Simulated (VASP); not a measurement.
Input of a VASP 6.6.1 run:

File INCAR:

```
  PREC = Accurate
  ENCUT = 410
  EDIFF = 1E-6
  ISMEAR = 0
  SIGMA = 0.1
  LREAL = F
  LASPH = T
  NELM = 120
  ALGO = Normal
  ISIF = 2
  LWAVE = F
  LCHARG = F
  LDIPOL = T
  IDIPOL = 3
  DIPOL = 0.5 0.5 0.500
  GGA = PE
  IVDW = 12
  NBANDS = 20
  GGA_COMPAT = F
  NELMDL = -8
```

The input KPOINTS:

```
regular mesh
0
Gamma
  12 12 1
```

Contents of POSCAR:

```
GeSe2
1.0
    3.5879207745      0.0000000000      0.0000000000
   -1.7939603873      3.1072305375      0.0000000000
    0.0000000000      0.0000000000     32.0000000000
Ge Se
1 2
Direct
    0.0000000000      0.0000000000      0.5000000000
    0.3333333333      0.6666666667      0.5474869107
    0.6666666667      0.3333333333      0.4525130893
```

Potentials or basis: VASP PAW PBE potentials, release 64 (Ge_d, Se).

Launch:

```bash
$ cat potpaw_PBE.64/Ge_d/POTCAR potpaw_PBE.64/Se/POTCAR > POTCAR
$ mpirun -np 1 vasp_std > vasp.out
```

Question: Predict the band gap on the k mesh.

Answer: Zero (band 13 reaches -3.74 eV, above the bottom of band 14 at -3.81 eV).

Question: Predict the largest force.

Answer: 0.020 eV/Å.

Question: What does it give for the dispersion energy per atom?

Answer: -0.254 eV.

Forces on the atoms (eV/Å):
```
Ge   0.000  0.000  0.000
Se   0.000  0.000  0.020
Se   0.000  0.000 -0.020
```

Timing: the PBE+D3(BJ) single point behind this (3 atoms in its input) took 3.8 min of wall time on one MPI rank of Intel Xeon 8259CL. The host was shared with other jobs, which can slow a run.
